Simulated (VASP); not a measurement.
# AlIn15P15 (a cell with a defect) in VASP: single point with PBE

Aim: the single point of AlIn15P15 (a cell with a defect) with PBE.

Program: VASP 6.6.1. These are calculated values, not measurements. Logs are shortened: lines on timing, memory, paths and dates and some standing lists are left out, and cuts for length are marked.

**1. The cell of the first run**

The cell holds a defect, 31 atoms: a = 10.233 Å, b = 10.233 Å, c = 10.233 Å, α = 109.47°, β = 109.47°, γ = 109.47°.

**2. Single point, PBE**

INCAR

```
ALGO     = Normal         # electronic algorithm
EDIFF    = 1E-6           # SCF threshold, eV
ENCUT    = 400            # plane-wave cutoff, eV
GGA      = PE             # functional
GGA_COMPAT= False        
ISIF     = 2              # what is computed and relaxed
ISMEAR   = -1             # smearing method
LASPH    = True           # aspherical terms in the spheres
LCHARG   = False          # write CHGCAR
LREAL    = Auto         
LWAVE    = False          # write WAVECAR
NBANDS   = 158            # bands
NELECT   = 270.0        
NELM     = 120            # most SCF steps
PREC     = Accurate       # precision mode
SIGMA    = 0.01           # smearing width, eV
```

KPOINTS

```
k-points
0
Gamma
  1 1 1
```

POSCAR

```
AlIn15P15
1.0
   -5.9082634700      5.9082634700     -5.9082634700
    5.9082634700      5.9082634700      5.9082634700
    5.9082634700     -5.9082634700     -5.9082634700
In Al P
15 1 15
Direct
    0.0051784251      0.0047427641      0.0223239875
   -0.0085410037      0.2226075406      0.7186122490
    0.0092068508      0.4773784233      0.4994580920
    0.0056189945      0.7749309968      0.2827416226
    0.2235639976     -0.0083488152      0.7194396495
    0.2471199037      0.5058388163      0.2346700527
    0.2567836569      0.7553609487     -0.0000973213
    0.4773207922      0.0087179592      0.4995718310
    0.5064472015      0.2466808576      0.2348493778
    0.4819595494      0.4815009545     -0.0240435283
    0.5139810564      0.7723760159      0.7665175263
    0.7751259779      0.0054909535      0.2833269891
    0.7561841178      0.2564184058      0.0002245161
    0.7729068826      0.5132896519      0.7663784838
    0.7333358646      0.7330474550      0.4986260371
    0.2928269040      0.2915789908      0.5000929656
   -0.0194578323     -0.0198919701      0.7547799828
    0.0037885074      0.5092800135      0.2583598392
    0.0183857745      0.7614638418      0.0293868073
    0.0940209425      0.0932546429      0.5014939694
    0.2688264510      0.2683025238      0.2582729270
    0.2322748481      0.4876333824     -0.0288914841
    0.2454540166      0.7493874507      0.7411831788
    0.5091275999      0.0030698529      0.2583228571
    0.4886537330      0.2322061308     -0.0283560476
    0.5112385416      0.5106432737      0.7411817402
    0.4880428090      0.7577524298      0.5001461961
    0.7620301672      0.0179424124      0.0298389706
    0.7495569591      0.2447215679      0.7412144909
    0.7582774571      0.4878969962      0.5001704841
    0.7252953464      0.7250070214      0.2430207297
```

Potentials or basis: VASP PAW PBE potentials, release 64 (In_d, Al, P).

Started as:

```bash
cat potpaw_PBE.64/In_d/POTCAR potpaw_PBE.64/Al/POTCAR potpaw_PBE.64/P/POTCAR > POTCAR
mpirun -np 1 vasp_gam > vasp.out
```

OUTCAR:

```text
EDIFF = 1E-6
   ENCUT = 400
   GGA = PE
   ISIF = 2
   ISMEAR = -1
   LASPH = True
   LREAL = Auto
   NELECT = 270.0
   NELM = 120
   PREC = Accurate

 ion  position               nearest neighbor table
   1  0.005  0.005  0.022-  19 2.56  28 2.56  17 2.58  21 2.62
   2  0.991  0.223  0.719-  22 2.59  17 2.60  29 2.64  20 2.88  12 3.64   5 3.87   3 3.96
   3  0.009  0.477  0.499-  23 2.58  18 2.58  30 2.61  12 3.95   2 3.96
   4  0.006  0.775  0.283-  19 2.60  31 2.60  18 2.64  20 2.87   5 3.65  12 3.85   8 3.95
   5  0.224  0.992  0.719-  25 2.59  17 2.60  23 2.64  20 2.88   4 3.65   2 3.87   8 3.96
   6  0.247  0.506  0.235-  22 2.59  18 2.59  21 2.59  27 2.59
   7  0.257  0.755  1.000-  22 2.57  19 2.57  24 2.59  23 2.59
   8  0.477  0.009  0.500-  29 2.58  24 2.58  27 2.61   4 3.95   5 3.96
   9  0.506  0.247  0.235-  25 2.59  24 2.59  21 2.59  30 2.59
  10  0.482  0.482  0.976-  25 2.56  22 2.56  31 2.58  26 2.62
  11  0.514  0.772  0.767-  28 2.59  26 2.59  23 2.59  27 2.60
  12  0.775  0.005  0.283-  28 2.60  31 2.60  24 2.64  20 2.88   2 3.64   4 3.85   3 3.95
  13  0.756  0.256  0.000-  25 2.57  28 2.57  18 2.59  29 2.59
  14  0.773  0.513  0.766-  19 2.59  26 2.59  29 2.59  30 2.60
  15  0.733  0.733  0.499-  17 2.56  31 2.56  30 2.61  27 2.61
  16  0.293  0.292  0.500-  21 2.32  26 2.32  20 2.35
  17  0.981  0.980  0.755-  15 2.56   1 2.58   5 2.60   2 2.60
  18  0.004  0.509  0.258-   3 2.58  13 2.59   6 2.59   4 2.64
  19  0.018  0.761  0.029-   1 2.56   7 2.57  14 2.59   4 2.60
  20  0.094  0.093  0.501-  16 2.35   4 2.87  12 2.88   5 2.88   2 2.88
  21  0.269  0.268  0.258-  16 2.32   9 2.59   6 2.59   1 2.62
  22  0.232  0.488  0.971-  10 2.56   7 2.57   6 2.59   2 2.59
  23  0.245  0.749  0.741-   3 2.58   7 2.59  11 2.59   5 2.64
  24  0.509  0.003  0.258-   8 2.58   7 2.59   9 2.59  12 2.64
  25  0.489  0.232  0.972-  10 2.56  13 2.57   9 2.59   5 2.59
  26  0.511  0.511  0.741-  16 2.32  11 2.59  14 2.59  10 2.62
  27  0.488  0.758  0.500-   6 2.59  11 2.60   8 2.61  15 2.61
  28  0.762  0.018  0.030-   1 2.56  13 2.57  11 2.59  12 2.60
  29  0.750  0.245  0.741-   8 2.58  13 2.59  14 2.59   2 2.64
  30  0.758  0.488  0.500-   9 2.59  14 2.60   3 2.61  15 2.61
  31  0.725  0.725  0.243-  15 2.56  10 2.58   4 2.60  12 2.60

  LATTYP: Found a body centered cubic cell.
 ALAT       =    11.8165269400

  Lattice vectors:

 A1 = (  -5.9082634700,   5.9082634700,  -5.9082634700)
 A2 = (   5.9082634700,   5.9082634700,   5.9082634700)
 A3 = (   5.9082634700,  -5.9082634700,  -5.9082634700)

Analysis of symmetry for initial positions (statically):
=====================================================================
 Subroutine PRICEL returns:
 Original cell was already a primitive cell.

 Routine SETGRP: Setting up the symmetry group for a
 body centered cubic supercell.

 Subroutine GETGRP returns: Found  1 space group operations
 (whereof  1 operations were pure point group operations)
 out of a pool of 48 trial point group operations.

The static configuration has the point symmetry C_1 .

Analysis of symmetry for dynamics (positions and initial velocities):
=====================================================================
 Subroutine PRICEL returns:
 Original cell was already a primitive cell.

 Routine SETGRP: Setting up the symmetry group for a
 body centered cubic supercell.

 Subroutine GETGRP returns: Found  1 space group operations
 (whereof  1 operations were pure point group operations)
 out of a pool of 48 trial point group operations.

The dynamic configuration has the point symmetry C_1 .

 Subroutine INISYM returns: Found  1 space group operations
 (whereof  1 operations are pure point group operations),
 and found     1 'primitive' translations

----------------------------------------------------------------------------------------

                                     Primitive cell

  volume of cell :     824.9727

  direct lattice vectors                    reciprocal lattice vectors
    -5.908263470  5.908263470 -5.908263470     0.000000000  0.084627235 -0.084627235
     5.908263470  5.908263470  5.908263470     0.084627235  0.084627235  0.000000000
     5.908263470 -5.908263470 -5.908263470     0.084627235  0.000000000 -0.084627235

  length of vectors
    10.233412515 10.233412515 10.233412515     0.119680983  0.119680983  0.119680983

  position of ions in fractional coordinates (direct lattice)
     0.005178425  0.004742764  0.022323988
     0.991458996  0.222607541  0.718612249
     0.009206851  0.477378423  0.499458092
     0.005618994  0.774930997  0.282741623
     0.223563998  0.991651185  0.719439650
     0.247119904  0.505838816  0.234670053
[... 23 lines left out ...]
     0.758277457  0.487896996  0.500170484
     0.725295346  0.725007021  0.243020730

  ion indices of the primitive-cell ions
   primitive index   ion index
                 1           1
                 2           2
                 3           3
                 4           4
                 5           5
                 6           6
[... 23 lines left out ...]
                30          30
                31          31

----------------------------------------------------------------------------------------

 KPOINTS: k-points

Automatic generation of k-mesh.
 Grid dimensions read from file:
 generate k-points for:    1    1    1

 Generating k-lattice:

  Cartesian coordinates                     Fractional coordinates (reciprocal lattice)
     0.000000000  0.084627235 -0.084627235     1.000000000  0.000000000  0.000000000
     0.084627235  0.084627235  0.000000000     0.000000000  1.000000000  0.000000000
     0.084627235  0.000000000 -0.084627235     0.000000000  0.000000000  1.000000000

  Length of vectors
     0.119680983  0.119680983  0.119680983

  Shift w.r.t. Gamma in fractional coordinates (k-lattice)
     0.000000000  0.000000000  0.000000000

 Subroutine IBZKPT returns following result:
 ===========================================

 Found      1 irreducible k-points:

 Following reciprocal coordinates:
            Coordinates               Weight
  0.000000  0.000000  0.000000      1.000000
   k-points           NKPTS =      1   k-points in BZ     NKDIM =      1   number of bands    NBANDS=    158
   number of dos      NEDOS =    301   number of ions     NIONS =     31
   total plane-waves  NPLWV = 343000
   dimension x,y,z NGX =    70 NGY =   70 NGZ =   70
   dimension x,y,z NGXF=   140 NGYF=  140 NGZF=  140
   ions per type =              15   1  15
   NGX,Y,Z   is equivalent  to a cutoff of  11.37, 11.37, 11.37 a.u.
   NGXF,Y,Z  is equivalent  to a cutoff of  22.74, 22.74, 22.74 a.u.
 SYSTEM =  unknown system
   PREC   = accura    normal or accurate (medium, high low for compatibility)
   ISTART =      0    job   : 0-new  1-cont  2-samecut
   ICHARG =      2    charge: 1-file 2-atom 10-const
   ISPIN  =      1    spin polarized calculation?
   LNONCOLLINEAR =      F non collinear calculations
   LSORBIT =      F    spin-orbit coupling
   LASPH  =      T    aspherical Exc in radial PAW
   ENCUT  =  400.0 eV  29.40 Ry    5.42 a.u.  16.69 16.69 16.69*2*pi/ulx,y,z
   NELM   =    120;   NELMIN=  2; NELMDL= -5     # of ELM steps
   EDIFF  = 0.1E-05   stopping-criterion for ELM
   LREAL  =      T    real-space projection
   EDIFFG = 0.1E-04   stopping-criterion for IOM
   NSW    =      0    number of steps for IOM
   IBRION =     -1    ionic relax: 0-MD 1-quasi-New 2-CG
   NFREE  =      0    steps in history (QN), initial steepest desc. (CG)
   ISIF   =      2    stress and relaxation
   ISYM   =      2    0-nonsym 1-usesym 2-fastsym
   POTIM  = 0.5000    time-step for ionic-motion
   TEBEG  =    0.0;   TEEND  =   0.0 temperature during run
   PSTRESS=    0.0 pullay stress
   NELECT =     270.0000    total number of electrons
   NUPDOWN=      -1.0000    fix difference up-down
   EMIN   =  10.00;   EMAX   =-10.00  energy-range for DOS
   EFERMI =   0.00;   METHOD = LEGACY
   ISMEAR =    -1;   SIGMA  =   0.01  broadening in eV -4-tet -1-fermi 0-gaus
   EFERMI_NEDOS =   21; number of points for ismear=-14 and -15
   IALGO  =     38    algorithm
   IMIX   =      4    mixing-type and parameters
     AMIX     =   0.40;   BMIX     =  1.00
     AMIX_MAG =   1.60;   BMIX_MAG =  1.00
  volume/ion in A,a.u.               =      26.61       179.59
  Fermi-wavevector in a.u.,A,eV,Ry     =   1.128192  2.131973 17.317720  1.272817
  Thomas-Fermi vector in A             =   2.264881
   LORBIT       =      0    0 simple, 1 ext, 2 COOP (PROOUT), +10 PAW based schemes
   GGA     = PE    functional components
   LHFCALC =     F    Hartree Fock is set to
   AEXX    =    0.0000 exact exchange contribution
   IVDW    =     0    specifies the selected vdW correction
   LEPSILON=     F    determine dielectric tensor
   LRPA    =     F    only Hartree local field effects (RPA)
 non-spin polarized calculation
  energy-cutoff  :      400.00
  volume of cell :      824.97
 maximum number of plane-waves:      7458
 NGX is ok and might be reduce to    70
   NGX = 33   NGY = 33   NGZ = 33

 number of electron     270.0000013 magnetization

 Free energy of the ion-electron system (eV)
  ---------------------------------------------------
  ext. energy  EPLUGINS =         0.00000000
  ---------------------------------------------------
  free energy    TOTEN  =      -140.45088258 eV

  energy without entropy =     -140.45087610  energy(sigma->0) =     -140.45087934

 E-fermi :   4.4057     XC(G=0):  -8.9660

 val. band max:        4.2933669562   @ k =   0.0000   0.0000   0.0000
 cond. band min:       4.5180078715   @ k =   0.0000   0.0000   0.0000
 fundamental gap:      0.2246409152
 Fermi energy:         4.4056879047

 k-point     1 :       0.0000    0.0000    0.0000
  band No.  band energies     occupation
      1      -9.7207      2.00000
      2      -9.7085      2.00000
      3      -9.6825      2.00000
      4      -9.6779      2.00000
      5      -9.6663      2.00000
      6      -9.6593      2.00000
[... 139 lines left out ...]
    146       7.1262      0.00000
    147       7.1475      0.00000
 [bands above 147 left out]

------------------------ aborting loop because EDIFF is reached ----------------------------------------

  FORCE on cell =-STRESS in cart. coord.  units (eV):
  Direction    XX          YY          ZZ          XY          YZ          ZX
  --------------------------------------------------------------------------------------
  -------------------------------------------------------------------------------------
  Total      -32.2665142    -29.3837157    -32.2459394      0.0849526     -0.1436507      2.8208913
  in kB      -62.6647167    -57.0660409    -62.6247585      0.1649862     -0.2789836      5.4784459
  external PRESSURE =     -60.7851720 kB  Pullay stress =       0.0000000 kB

 VOLUME and BASIS-vectors are now :
 -----------------------------------------------------------------------------
  energy-cutoff  :      400.00
  volume of cell :      824.97
      direct lattice vectors                 reciprocal lattice vectors
    -5.908263470  5.908263470 -5.908263470     0.000000000  0.084627235 -0.084627235
     5.908263470  5.908263470  5.908263470     0.084627235  0.084627235  0.000000000
     5.908263470 -5.908263470 -5.908263470     0.084627235  0.000000000 -0.084627235

 POSITION                                       TOTAL-FORCE (eV/Angst)
 -----------------------------------------------------------------------------------
      0.12932     -0.07328     -0.13447         0.006753     -0.003137     -0.003863
     -0.29683      2.92727     -8.78833         0.006426     -0.008795      0.000692
      5.71701     -0.07606     -0.18485         0.002063      0.004962      0.002442
      6.21581      2.94118      2.87479        -0.009986     -0.002993      0.002768
      8.78870      2.92917      0.28742        -0.003326     -0.008220      0.003935
      2.91507      3.06219      0.14209         0.001283     -0.001240      0.003887
[... 23 lines left out ...]
      1.35766      4.40759     -4.55262         0.001528     -0.001842      0.001863
      1.43413      7.13294     -1.43753         0.012101     -0.001834     -0.009749
 -----------------------------------------------------------------------------------
    total drift:                                0.001451     -0.003210     -0.004625

  FREE ENERGIE OF THE ION-ELECTRON SYSTEM (eV)
  ---------------------------------------------------
  free  energy   TOTEN  =      -140.4508825785 eV

  energy  without entropy=     -140.4508760986  energy(sigma->0) =     -140.45087934
```

It took 4.4 min on 1 thread of Intel Xeon 8481C, shared host; peak memory 0.67 GiB.

What came out:

```
Free energy   : -140.4509 eV
Largest force : 0.026 eV/Å
```

Forces in eV/Å, atoms in the order of the input:
```
In   0.007 -0.003 -0.004
In   0.006 -0.009  0.001
In   0.002  0.005  0.002
In  -0.010 -0.003  0.003
In  -0.003 -0.008  0.004
In   0.001 -0.001  0.004
In   0.007  0.005  0.004
In   0.000  0.002  0.002
In  -0.001 -0.002  0.001
In   0.004 -0.005 -0.001
In   0.000 -0.006  0.012
In  -0.006 -0.002  0.017
In  -0.005  0.005 -0.009
In  -0.009 -0.007  0.003
In  -0.002  0.002 -0.002
Al   0.008 -0.019  0.001
P    0.000  0.008  0.003
P   -0.007 -0.004 -0.003
P    0.000  0.006 -0.002
P   -0.019  0.018 -0.003
P   -0.002 -0.002 -0.001
P   -0.001  0.007 -0.005
P    0.001  0.001 -0.011
P    0.007  0.000 -0.004
P    0.005  0.004  0.002
P    0.002 -0.009 -0.006
P   -0.003  0.005 -0.004
P    0.001  0.010  0.001
P    0.002  0.007  0.001
P    0.002 -0.002  0.002
P    0.012 -0.002 -0.010
```

Levels at points of the mesh, in eV from the Fermi level:
| k point | band 132 | band 133 | band 134 | band 135 | band 136 | band 137 | band 138 | band 139 |
| --- | --- | --- | --- | --- | --- | --- | --- | --- |
| (0.00, 0.00, 0.00) | -0.65 | -0.56 | -0.20 | -0.11 | 0.11 | 1.01 | 1.45 | 1.59 |

Caveat: the k points lie up to 0.75 Å⁻¹ apart; the cell carries a net charge on a neutralising background, which shifts energy and pressure; the cell is charged against a uniform background, so pressure and absolute levels hang on convention; spin-orbit coupling is left out, which moves the levels of the heavy elements.
